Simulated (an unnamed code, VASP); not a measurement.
**NaW: VASP beside the unnamed code**

INCAR

```
ALGO = Fast
EDIFF = 1E-6
EDIFFG = -0.04
ENCUT = 600
GGA = PE
IBRION = 2
ISIF = 3
ISMEAR = 0
LASPH = True
LCHARG = False
LREAL = False
LWAVE = False
NELM = 60
NSW = 90
PREC = Accurate
SIGMA = 0.1
```

The input KPOINTS:

```
k-points
0
Gamma
  6 6 4
```

File POSCAR:

```
NaW
1.0
    3.2972710300      0.0000000000      0.0000000000
   -1.6486355100      2.8555204700      0.0000000000
    0.0000000000      0.0000000000      6.5049891000
Na W
2 2
Direct
    0.0000000000      0.0000000000      0.0000000000
    0.0000000000      0.0000000000      0.5000000000
    0.3333333300      0.6666666700      0.2500000000
    0.6666666700      0.3333333300      0.7500000000
```

Input for the unnamed code:

```yaml
crystal:
  lattice:
    - [3.29727103, 0.0, 0.0]
    - [-1.64863551, 2.85552047, 0.0]
    - [0.0, 0.0, 6.5049891]
  atoms:
    - { symbol: Na, position: [0.0, 0.0, 0.0] }
    - { symbol: Na, position: [0.0, 0.0, 0.5] }
    - { symbol: W, position: [0.33333333, 0.66666667, 0.25] }
    - { symbol: W, position: [0.66666667, 0.33333333, 0.75] }
basis:
  ecutwfc: 420
kpoints:
  mp_grid: { grid: [6, 6, 4] }
hamiltonian:
  xc: pbe
scf:
  occupations: { method: gaussian, width: 0.1 }
  lower_state_search: "off"
output:
  forces: true
  stress: true
  eigenvalues: true
relax:
  adjacent_minimum: "off"
  f_tol: 0.04
  max_steps: 70
  cell: { stress_tol: 0.4 }
```

Change from the starting cell: species swapped into the TiSe type (P6_3/mmc, No. 194).

Alike in both runs: task relaxation of cell and atoms; functional PBE; k mesh 6 × 6 × 4; occupations gaussian, width 0.1 eV; no spin polarisation.

|  | VASP | unnamed code |
| --- | --- | --- |
| version | VASP 6.6.1 | unnamed code |
| potentials or method | VASP PAW PBE potentials, release 64 (Na_pv, W_sv), cutoff 600 eV | scalar-relativistic, plane waves, PAW |
| valence electrons in the cell | 42 | 46 |

|  | VASP | unnamed code | unnamed code less VASP |
| --- | --- | --- | --- |
| gap on the k mesh at the Fermi level, each at its own relaxed structure (eV) | none | none | - |
| relaxed volume (Å³/atom) | 18.55 | 18.87 | +0.313 |
| relaxed length of the cell vector where the two differ most in proportion (Å) | 11.148 | 11.366 | +0.2181 |

A gap of «none» marks a metal or a gap that the smearing closes. VASP's potentials hold 42 valence electrons a cell and the unnamed code's 46, so a difference there can come from the potentials and not from the codes.

The k mesh is coarse, so the values compare programs but aren't converged. Spin-orbit coupling is off throughout. Noted on VASP's run: the volume moved by over 15 %.

How long it took:

|  | VASP | unnamed code |
| --- | --- | --- |
| wall time | not given | 39 s |
| run on | 1 core | 1 thread |
| processor | virtual AMD Turin | Arm Neoverse V2 |
| launch command | `mpirun -np 1 vasp_std > vasp.out` | `dft run input.yaml --threads 1 --pin off --max-ram 2560MiB --backend cpu --events-out ev --progress --plain --runs-dir out` |

Each run was timed once on a host shared with other jobs, which can slow it. The unnamed code's time covers its whole relaxation, of 23 steps. The unnamed code was a development build. These times show the scale of the cost.
